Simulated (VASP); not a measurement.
Y2Si3O:

```xyz
6
Lattice="5.8509 0.0000 0.0000 -2.9254 5.0670 0.0000 0.0000 0.0000 3.1224" Properties=species:S:1:pos:R:3 pbc="T T T"
Y     0.0000    3.3780    0.0000
Y     2.9254    1.6890    0.0000
Si    2.9254    0.0000    1.5612
Si   -1.4627    2.5335    1.5612
Si    1.4627    2.5335    1.5612
O     0.0000    0.0000    0.0000
```

The cell was generated, and may not be a known phase.

```yaml
Program: VASP 6.6.1
Task: relaxation of cell and atoms
Functional: PBE
Potentials_or_basis: VASP PAW PBE potentials, release 64 (Y_sv, Si, O)
Cutoff: 600 eV
k_mesh: 3 × 3 × 6
Occupations: gaussian, width 0.1 eV
Spin: collinear spin, ferromagnetic start
Starting_moments: "[0.0, 0.0, 0.0, 0.0, 0.0, 1.0] μB"
```

At the start: pressure 72.3 GPa; volume 15.43 Å³/atom.

Question: Where does the relaxation end?

Answer: Over 12 steps the energy falls by 2466.3 meV/atom and the volume is 18.77 Å³/atom (+21.7 %); space group P6/mmm (No. 191, to 0.1 Å) before and after; moment 0.04 μB per cell.

The path:
| step | energy change (eV) | largest force (eV/Å) | pressure (GPa) | volume (Å³) |
| --- | --- | --- | --- | --- |
| 1 | 0.0000 | 0.0000 | 72.29 | 92.57 |
| 2 | -9.8235 | 0.0000 | -10.52 | 218.29 |
| 3 | -11.6214 | 0.0000 | -1.70 | 161.87 |
| 4 | -11.6169 | 0.0000 | -2.21 | 163.52 |
| 5 | -12.3823 | 0.0000 | -3.38 | 158.84 |
| 6 | -14.0276 | 0.0000 | -7.92 | 140.49 |
| 7 | -14.5994 | 0.0000 | -4.24 | 125.68 |
| 8 | -14.7726 | 0.0000 | -0.56 | 116.26 |
| 9 | -14.7848 | 0.0000 | 1.05 | 112.97 |
| 10 | -14.7847 | 0.0000 | 0.79 | 113.49 |
| 11 | -14.7974 | 0.0000 | 0.17 | 112.80 |
| 12 | -14.7979 | 0.0000 | 0.03 | 112.63 |

Final structure:
```xyz
6
Lattice="5.0948 0.0000 0.0000 -2.5474 4.4122 0.0000 0.0000 0.0000 5.0104" Properties=species:S:1:pos:R:3 pbc="T T T"
Y     0.0000    2.9415    0.0000
Y     2.5474    1.4708    0.0000
Si    2.5474    0.0000    2.5052
Si   -1.2737    2.2061    2.5052
Si    1.2737    2.2061    2.5052
O     0.0000    0.0000    0.0000
```

Caveat: the k points lie up to 0.47 Å⁻¹ apart in the final cell, too coarse for converged energies and pressures of a metal; the volume moved by over 15 % at a fixed basis, so the end points are rough.

The PBE cell relaxation behind this (6 atoms in its input) needed 27 min on one MPI rank of AMD EPYC 7R13 (Zen 3). The command was `mpirun -np 1 vasp_std > vasp.out`. The host was shared with other jobs, which can slow a run.
